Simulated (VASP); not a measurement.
A run of VASP 6.6.1 is set up as follows.

The input INCAR:

```
SYSTEM = CuNiAu
PREC = Accurate
ENCUT = 600
EDIFF = 1E-6
ISMEAR = 0
SIGMA = 0.1
LREAL = .FALSE.
LASPH = .TRUE.
NELM = 120
ALGO = Normal
ISIF = 2
LWAVE = .FALSE.
LCHARG = .TRUE.
GGA = PS
LELF = .TRUE.
LVHAR = .TRUE.
NBANDS = 23
ISYM = 0
GGA_COMPAT = .FALSE.
```

The input KPOINTS:

```
regular mesh
0
G
  2 5 1
  0 0 0
```

Contents of POSCAR:

```
CuNiAu
1.0
    2.7458229106      0.0000000000      0.0000000000
   -1.3729114553      2.3779523948      0.0000000000
    0.0000000000      0.0000000000      6.3409791168
Cu Ni Au
1 1 1
Direct
    0.0000000000      0.0000000000      0.3509230000
    0.6666666667      0.3333333333      0.6512210000
    0.3333333333      0.6666666667      0.9978560000
```

Potentials or basis: VASP PAW PBE potentials, release 64 (Cu, Ni, Au).

The run is started by

```bash
$ cat potpaw_PBE.64/Cu/POTCAR potpaw_PBE.64/Ni/POTCAR potpaw_PBE.64/Au/POTCAR > POTCAR
$ mpirun -np 1 vasp_std > vasp.out
```

(1) Predict the band gap on the k mesh.

(2) What does it give for the pressure?

(3) Predict the largest force.

Answers

(1) zero (band 16 reaches 8.82 eV, above the bottom of band 17 at 7.73 eV).

(2) 0.1 GPa.

(3) 0.222 eV/Å.

Caveat: the k points lie up to 1.32 Å⁻¹ apart; the PAW data sets were made with another functional, which shifts forces and pressure a little; spin-orbit coupling is left out, which moves the levels of the heavy elements.

Timing: the PBEsol single point behind this (3 atoms in its input) took 30 s on one MPI rank of Intel Xeon 8259CL. The host was shared, so the time is rough.
